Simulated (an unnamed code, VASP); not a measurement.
**NaSnS3 in VASP and in the unnamed code**

INCAR

```
SYSTEM = NaSnS3
PREC = Accurate ; ENCUT = 600
EDIFF = 1E-6 ; ISMEAR = 0
SIGMA = 0.1 ; LREAL = .False.
LASPH = .True. ; NELM = 100
ALGO = Normal ; ISIF = 3
LWAVE = .False. ; LCHARG = .False.
GGA = PE ; IBRION = 2
NSW = 90 ; EDIFFG = -0.04
```

File KPOINTS:

```
regular mesh
0
Gamma
  3 3 3
  0 0 0
```

POSCAR

```
NaSnS3
1.0
    3.1412700730      1.8136131222      5.1182385519
   -3.1412700730      1.8136131222      5.1182385519
    0.0000000000     -3.6272262446      5.1182385519
Na Sn S
2 2 6
Direct
    0.7500000000      0.7500000000      0.7500000000
    0.2500000000      0.2500000000      0.2500000000
    0.5000000000      0.5000000000      0.5000000000
    0.0000000000      0.0000000000      0.0000000000
    0.2250000000      0.2750000000      0.7500000000
    0.2750000000      0.7500000000      0.2250000000
    0.7750000000      0.7250000000      0.2500000000
    0.2500000000      0.7750000000      0.7250000000
    0.7250000000      0.2500000000      0.7750000000
    0.7500000000      0.2250000000      0.2750000000
```

Input for the unnamed code:

```yaml
crystal:
  lattice:
    - [3.141270073, 1.8136131222, 5.1182385519]
    - [-3.141270073, 1.8136131222, 5.1182385519]
    - [0.0, -3.6272262446, 5.1182385519]
  atoms:
    - { symbol: Na, position: [0.75, 0.75, 0.75] }
    - { symbol: Na, position: [0.25, 0.25, 0.25] }
    - { symbol: Sn, position: [0.5, 0.5, 0.5] }
    - { symbol: Sn, position: [0.0, 0.0, 0.0] }
    - { symbol: S, position: [0.225, 0.275, 0.75] }
    - { symbol: S, position: [0.275, 0.75, 0.225] }
    - { symbol: S, position: [0.775, 0.725, 0.25] }
    - { symbol: S, position: [0.25, 0.775, 0.725] }
    - { symbol: S, position: [0.725, 0.25, 0.775] }
    - { symbol: S, position: [0.75, 0.225, 0.275] }
basis:
  ecutwfc: 420
kpoints:
  mp_grid: { grid: [3, 3, 3] }
hamiltonian:
  xc: pbe
scf:
  occupations: { method: gaussian, width: 0.1 }
  lower_state_search: "off"
output:
  forces: true
  stress: true
  eigenvalues: true
relax:
  adjacent_minimum: "off"
  f_tol: 0.04
  max_steps: 70
  cell: { stress_tol: 0.4 }
```

Alike in both runs: task relaxation of cell and atoms; functional PBE; k mesh 3 × 3 × 3; occupations gaussian, width 0.1 eV; no spin polarisation.

```csv
,VASP,unnamed code
version,VASP 6.6.1,unnamed code
potentials or method,"VASP PAW PBE potentials, release 64 (Na_pv, Sn_d, S), cutoff 600 eV","scalar-relativistic, plane waves, PAW"
valence electrons in the cell,78,82
```

The unnamed code gave:

```
gap on the k mesh at the Fermi level, each at its own relaxed structure (eV) : none
relaxed volume (Å³/atom)                                                     : 23.01
relaxed length of the cell vector where the two differ most in proportion (Å)              : 6.581
```

**Question.** Estimate VASP's values.

**Answer.** gap on the k mesh at the Fermi level, each at its own relaxed structure (eV): none; relaxed volume (Å³/atom): 23.19; relaxed length of the cell vector where the two differ most in proportion (Å): 6.613.

A gap of «none» marks a metal or a gap that the smearing closes. VASP's potentials hold 78 valence electrons a cell and the unnamed code's 82, so a difference there can come from the potentials and not from the codes.

The k mesh is coarse, so the values compare programs but aren't converged. Noted on VASP's run: the volume moved by over 15 %.

Cost of the runs:

|  | VASP | unnamed code |
| --- | --- | --- |
| wall time | not given | 41 s |
| run on | 1 core | 1 thread |
| processor | Intel Xeon 6975P-C (Granite Rapids) | Arm Neoverse V1 |
| launch command | `mpirun -np 1 vasp_std > vasp.out` | `dft run input.yaml --threads 1 --pin off --max-ram 2560MiB --backend cpu --events-out ev --progress --plain --runs-dir out` |

Each run was timed once on a shared host, so it is rough. The unnamed code's time covers its whole relaxation, of 9 steps. The unnamed code was a development build. These times show the scale of the cost.
